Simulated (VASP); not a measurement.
# Re (P6_3/mmc) in VASP: a series of runs, part 2 of 2

VASP 6.6.1. The steps go on from the part before.

## (4) Electric field gradients, LDA (zz strain of -2 %)

Contents of INCAR:

```
SYSTEM = Re
  PREC = Accurate
  ENCUT = 520
  EDIFF = 1E-8
  ISMEAR = -1
  SIGMA = 0.05
  LREAL = .FALSE.
  LASPH = .TRUE.
  NELM = 120
  ALGO = Normal
  ISIF = 2
  LWAVE = .FALSE.
  LCHARG = .FALSE.
  LEFG = .TRUE.
  NBANDS = 14
  GGA_COMPAT = .FALSE.
```

Contents of KPOINTS:

```
regular mesh
0
G
  14 14 8
  0 0 0
```

Contents of POSCAR:

```
Re
1.0
    2.6029010724      0.0000000000      0.0000000000
   -1.3014505362      2.2541784522      0.0000000000
    0.0000000000      0.0000000000      4.0787600000
Re
2
Direct
    0.3333333333      0.6666666667      0.2500000000
    0.6666666667      0.3333333333      0.7500000000
```

Potentials or basis: VASP PAW LDA potentials, release 64 (Re).

Started as:

```console
cat potpaw_LDA.64/Re/POTCAR > POTCAR
mpirun -np 1 vasp_std > vasp.out
```

OUTCAR:

```text
SYSTEM = Re
   PREC = Accurate
   ENCUT = 520
   EDIFF = 1E-8
   ISMEAR = -1
   LREAL = .FALSE.
   LASPH = .TRUE.
   NELM = 120
   ISIF = 2

 ion  position               nearest neighbor table
   1  0.333  0.667  0.250-   2 2.53   2 2.53   2 2.53   2 2.53   2 2.53   2 2.53
   2  0.667  0.333  0.750-   1 2.53   1 2.53   1 2.53   1 2.53   1 2.53   1 2.53

  LATTYP: Found a hexagonal cell.
 ALAT       =     2.6029010724
 C/A-ratio  =     1.5670053861

  Lattice vectors:

 A1 = (   2.6029010724,   0.0000000000,   0.0000000000)
 A2 = (  -1.3014505362,   2.2541784522,   0.0000000000)
 A3 = (   0.0000000000,   0.0000000000,   4.0787600000)

Analysis of symmetry for initial positions (statically):
=====================================================================
 Subroutine PRICEL returns:
 Original cell was already a primitive cell.

 Routine SETGRP: Setting up the symmetry group for a
 hexagonal supercell.

 Subroutine GETGRP returns: Found 24 space group operations
 (whereof 12 operations were pure point group operations)
 out of a pool of 24 trial point group operations.

The static configuration has the point symmetry D_3d.
 The point group associated with its full space group is D_6h.

Analysis of symmetry for dynamics (positions and initial velocities):
=====================================================================
 Subroutine PRICEL returns:
 Original cell was already a primitive cell.

 Routine SETGRP: Setting up the symmetry group for a
 hexagonal supercell.

 Subroutine GETGRP returns: Found 24 space group operations
 (whereof 12 operations were pure point group operations)
 out of a pool of 24 trial point group operations.

The dynamic configuration has the point symmetry D_3d.
 The point group associated with its full space group is D_6h.

 Subroutine INISYM returns: Found 24 space group operations
 (whereof 12 operations are pure point group operations),
 and found     1 'primitive' translations

----------------------------------------------------------------------------------------

                                     Primitive cell

  volume of cell :      23.9317

  direct lattice vectors                    reciprocal lattice vectors
     2.602901072  0.000000000  0.000000000     0.384186710  0.221810301  0.000000000
    -1.301450536  2.254178452  0.000000000     0.000000000  0.443620601  0.000000000
     0.000000000  0.000000000  4.078760000     0.000000000  0.000000000  0.245172552

  length of vectors
     2.602901072  2.602901072  4.078760000     0.443620601  0.443620601  0.245172552

  position of ions in fractional coordinates (direct lattice)
     0.333333333  0.666666667  0.250000000
     0.666666667  0.333333333  0.750000000

  ion indices of the primitive-cell ions
   primitive index   ion index
                 1           1
                 2           2

----------------------------------------------------------------------------------------

[... 87 lines left out ...]
   IMIX   =      4    mixing-type and parameters
     AMIX     =   0.40;   BMIX     =  1.00
     AMIX_MAG =   1.60;   BMIX_MAG =  1.00
  volume/ion in A,a.u.               =      11.97        80.75
  Fermi-wavevector in a.u.,A,eV,Ry     =   1.369177  2.587369 25.506088  1.874645
  Thomas-Fermi vector in A             =   2.495075
   LORBIT       =      0    0 simple, 1 ext, 2 COOP (PROOUT), +10 PAW based schemes
   GGA     = CA    functional components
   LHFCALC =     F    Hartree Fock is set to
   AEXX    =    0.0000 exact exchange contribution
   IVDW    =     0    specifies the selected vdW correction
   LEPSILON=     F    determine dielectric tensor
   LRPA    =     F    only Hartree local field effects (RPA)
 non-spin polarized calculation
  energy-cutoff  :      520.00
  volume of cell :       23.93
 maximum number of plane-waves:       671
 NGX is ok and might be reduce to    20

 number of electron      14.0000000 magnetization

 Free energy of the ion-electron system (eV)
  ---------------------------------------------------
  ext. energy  EPLUGINS =         0.00000000
  ---------------------------------------------------
  free energy    TOTEN  =       -26.04075646 eV

  energy without entropy =      -26.02809170  energy(sigma->0) =      -26.03442408

 E-fermi :  10.6734     XC(G=0): -14.9778

 val. band max:       10.6532572762   @ k =   0.0714  -0.0000   0.1250
 cond. band min:      10.6922724959   @ k =   0.4286   0.1429   0.2500
 fundamental gap:      0.0390152197
 Fermi energy:        10.6734157342

 k-point     1 :       0.0000    0.0000    0.0000
  band No.  band energies     occupation
      1      -0.4809      2.00000
      2       2.3770      2.00000
      3       8.3306      2.00000
      4       8.3306      2.00000
      5       8.9210      2.00000
      6       9.6192      2.00000
      7       9.6192      2.00000
      8      10.4545      1.97521
      9      10.4545      1.97521
     10      12.5871      0.00000
     11      15.0193      0.00000
     12      15.0193      0.00000
     13      23.8645      0.00000
     14      24.9033      0.00000
[... 377 lines left out ...]
      1       3.5083      2.00000
      2       5.4736      2.00000
      3       5.5516      2.00000
      4       6.6521      2.00000
      5       7.8731      2.00000
      6       8.3781      2.00000
      7      10.7830      0.20102
      8      14.6539      0.00000
      9      15.3070      0.00000
     10      15.8817      0.00000
     11      18.8245      0.00000
     12      18.9778      0.00000
     13      21.1628      0.00000
     14      28.1080      0.00000

 [... further k-points ...]

------------------------ aborting loop because EDIFF is reached ----------------------------------------

  FORCE on cell =-STRESS in cart. coord.  units (eV):
  Direction    XX          YY          ZZ          XY          YZ          ZX
  --------------------------------------------------------------------------------------
  -------------------------------------------------------------------------------------
  Total       15.7960618     15.7960618     19.3417087     -0.0000000      0.0000000      0.0000000
  in kB     1057.5119864   1057.5119863   1294.8853336     -0.0000000      0.0000000      0.0000000
  external PRESSURE =    1136.6364355 kB  Pullay stress =       0.0000000 kB

 VOLUME and BASIS-vectors are now :
 -----------------------------------------------------------------------------
  energy-cutoff  :      520.00
  volume of cell :       23.93
      direct lattice vectors                 reciprocal lattice vectors
     2.602901072  0.000000000  0.000000000     0.384186710  0.221810301  0.000000000
    -1.301450536  2.254178452  0.000000000     0.000000000  0.443620601  0.000000000
     0.000000000  0.000000000  4.078760000     0.000000000  0.000000000  0.245172552

 POSITION                                       TOTAL-FORCE (eV/Angst)
 -----------------------------------------------------------------------------------
     -0.00000      1.50279      1.01969        -0.000000      0.000000      0.000000
      1.30145      0.75139      3.05907         0.000000     -0.000000      0.000000
 -----------------------------------------------------------------------------------
    total drift:                                0.000000     -0.000000     -0.000000

  FREE ENERGIE OF THE ION-ELECTRON SYSTEM (eV)
  ---------------------------------------------------
  free  energy   TOTEN  =       -26.0407564618 eV

  energy  without entropy=      -26.0280917030  energy(sigma->0) =      -26.03442408

 Electric field gradients (V/A^2)
---------------------------------------------------------------------
 ion       V_xx      V_yy      V_zz      V_xy      V_xz      V_yz
---------------------------------------------------------------------
   1      74.926    74.926  -149.853     0.000     0.000    -0.000
   2      74.926    74.926  -149.853     0.000    -0.000     0.000
---------------------------------------------------------------------

 Electric field gradients after diagonalization (V/A^2)
 (convention: |V_zz| > |V_xx| > |V_yy|)
----------------------------------------------------------------------
 ion       V_xx      V_yy      V_zz     asymmetry (V_yy - V_xx)/ V_zz
----------------------------------------------------------------------
   1      74.927    74.926  -149.853       0.000
   2      74.927    74.926  -149.853       0.000
----------------------------------------------------------------------

           NMR quadrupolar parameters

 Cq : quadrupolar parameter    Cq=e*Q*V_zz/h
 eta: asymmetry parameters     (V_yy - V_xx)/ V_zz
 Q  : nuclear electric quadrupole moment in mb (millibarn)
----------------------------------------------------------------------
 ion       Cq(MHz)       eta       Q (mb)
----------------------------------------------------------------------
   1      -0.362       0.000       1.000
   2      -0.362       0.000       1.000
----------------------------------------------------------------------
```

It took 38 s on 1 thread of Intel Xeon 8481C, shared host; peak memory 0.15 GiB.

Results:

| Property | Result |
| --- | --- |
| Free energy | -26.0408 eV |
| Pressure | 113.7 GPa |
| Band gap on the k mesh | zero (bands 7 and 8 overlap by 4.62 eV) |
| Largest electric field gradient by atom | Re -149.9 V/Å² |

Electric field gradients, principal values (V/Å²):
```
atom   least  middle  greatest (by size)
1 Re  74.926  74.927            -149.853
2 Re  74.926  74.927            -149.853
```

Caveat: the cell differs from its parent crystal (zz strain of -2 %); the stress differs along the axes, from 106 to 129 GPa; without QUAD_EFG the Cq values of the log hold for a quadrupole moment of 1 mb, not for the nuclei; spin-orbit coupling is left out, which moves the levels of the heavy elements.

## (5) The runs side by side

```csv
cell,gap on the mesh (eV),pressure (GPa)
"a = 2.629, b = 2.629, c = 4.162 Å, angles 90.0, 90.0, 120.0°, 2 atoms",none,81.6
"a = 2.551, b = 2.551, c = 4.162 Å, angles 90.0, 90.0, 120.0°, 2 atoms",none,131.5
"a = 2.603, b = 2.603, c = 4.079 Å, angles 90.0, 90.0, 120.0°, 2 atoms",none,113.7
```

Alike in all rows: task electric field gradients; level LDA; potentials or basis VASP PAW LDA potentials, release 64 (Re); no spin polarisation; k mesh 14 × 14 × 8; cutoff (eV) 520; smearing fermi-dirac 0.05 eV.

Caveats: spin-orbit coupling is left out, which moves the levels of the heavy elements; the stress differs along the axes, from 77 to 91 GPa (at least some runs); the stress differs along the axes, from 125 to 135 GPa (at least some runs); the stress differs along the axes, from 106 to 129 GPa (at least some runs).

Total energies depend on the potentials used, so only differences within one code and one set of settings carry meaning.

The gap in the log of VASP goes by the Fermi energy; the results here count the filled bands.